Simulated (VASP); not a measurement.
Mg2Ti2O3:

```
Mg Ti O
1.0
     3.05000    0.00000    0.00000
    -1.52500    2.64138    0.00000
     0.00000    0.00000   10.60000
Mg Ti O
2 2 3
Direct
  0.33333 0.66667 0.12200
  0.66667 0.33333 0.87800
  0.66667 0.33333 0.36500
  0.33333 0.66667 0.63500
  0.00000 0.00000 0.24500
  0.00000 0.00000 0.75500
  0.00000 0.00000 0.00000
```

* Program: VASP 6.6.1
* Task: relaxation of cell and atoms
* Functional: PBE
* Potentials or basis: VASP PAW PBE potentials, release 64 (Mg, Ti_sv, O)
* Cutoff: 600 eV
* k mesh: 6 × 6 × 2
* Occupations: gaussian, width 0.2 eV
* Spin: collinear spin
* Starting moments: [0.0, 0.0, 1.0, 1.0, 0.0, 0.0, 0.0] μB

At the start: pressure -10.0 GPa; volume 12.20 Å³/atom.

Question: How do energy, volume and symmetry change on relaxing?

Answer: Over 10 steps the energy falls by 159.5 meV/atom and the volume is 10.93 Å³/atom (-10.4 %); space group P-3m1 (No. 164, to 0.1 Å) before and after; moment 0.00 μB per cell.

Step by step:
```tsv
step	energy change (eV)	largest force (eV/Å)	pressure (GPa)	volume (Å³)
1	0.0000	2.1595	-9.97	85.40
2	-0.6974	1.7140	1.95	76.34
3	-0.7196	1.4993	5.66	74.49
4	-0.9326	1.1821	1.67	75.51
5	-0.9327	1.1945	1.61	75.53
6	-1.0760	0.4564	-1.60	77.11
7	-1.0875	0.4611	-2.64	77.73
8	-1.1116	0.1540	1.33	75.84
9	-1.1144	0.1242	0.40	76.29
10	-1.1162	0.0549	-0.12	76.48
```

Final structure:
```
Mg Ti O
1.0
     2.94897    0.00000    0.00000
    -1.47449    2.55388    0.00000
     0.00000    0.00000   10.15550
Mg Ti O
2 2 3
Direct
  0.33333 0.66667 0.12882
  0.66667 0.33333 0.87118
  0.66667 0.33333 0.39216
  0.33333 0.66667 0.60784
  0.00000 0.00000 0.25558
  0.00000 0.00000 0.74442
  0.00000 0.00000 0.00000
```

Caveat: the k points lie up to 0.41 Å⁻¹ apart in the final cell, too coarse for converged energies and pressures of a metal; the relaxation stopped at a loose force limit of 0.08 eV/Å, so its end isn't a converged minimum.

Timing: the PBE cell relaxation behind this (7 atoms in its input) took 7.2 min on one MPI rank of Intel Xeon 6975P-C (Granite Rapids). Command: `mpirun -np 1 vasp_std > vasp.out`. The host was shared with other jobs.
